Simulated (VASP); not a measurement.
Input of a VASP 6.6.1 run:

The input INCAR:

```
SYSTEM = TiO2
PREC = Accurate
ENCUT = 600
EDIFF = 1E-6
ISMEAR = 0
SIGMA = 0.05
LREAL = .FALSE.
LASPH = .TRUE.
NELM = 120
ALGO = Normal
ISIF = 2
LWAVE = .FALSE.
LCHARG = .FALSE.
NBANDS = 33
GGA_COMPAT = .FALSE.
```

KPOINTS

```
Automatic mesh
0
G
  8 8 6
  0 0 0
```

File POSCAR:

```
TiO2
1.0
    2.4853319348     -2.6439844221     -0.0194580017
    2.4853319348      2.6439844221     -0.0194580017
   -2.4511634696      0.0000000000      4.7475905479
Ti O
2 4
Direct
    0.1250838811      0.8749161189      0.2500000000
    0.8749161189      0.1250838811      0.7500000000
    0.3329229847      0.0831208130      0.6659429413
    0.6670770153      0.9168791870      0.3340570587
    0.9168791870      0.6670770153      0.8340570587
    0.0831208130      0.3329229847      0.1659429413
```

Potentials or basis: VASP PAW LDA potentials, release 64 (Ti_sv, O).

Command:

```console
$ cat potpaw_LDA.64/Ti_sv/POTCAR potpaw_LDA.64/O/POTCAR > POTCAR
$ mpirun -np 1 vasp_std > vasp.out
```

Task: What does it give for the largest force?

Result: 0.148 eV/Å.

Task: What does it give for the band gap on the k mesh?

Result: 2.19 eV (least direct gap 2.49 eV).

Stress tensor (GPa, compression positive):
```
24.77  0.00  0.00
 0.00 17.89  0.00
 0.00  0.00 10.81
```

Caveat: the cell differs from its parent crystal (strain -0.0600 x Voigt [1, 0, 0, 0, 0, 0]); the stress differs along the axes, from 11 to 25 GPa. A k mesh can miss the band edges.

Time and hardware: the LDA single point behind this (6 atoms in its input) took 6.5 min on one MPI rank of virtual AMD Turin. The host was shared with other jobs.
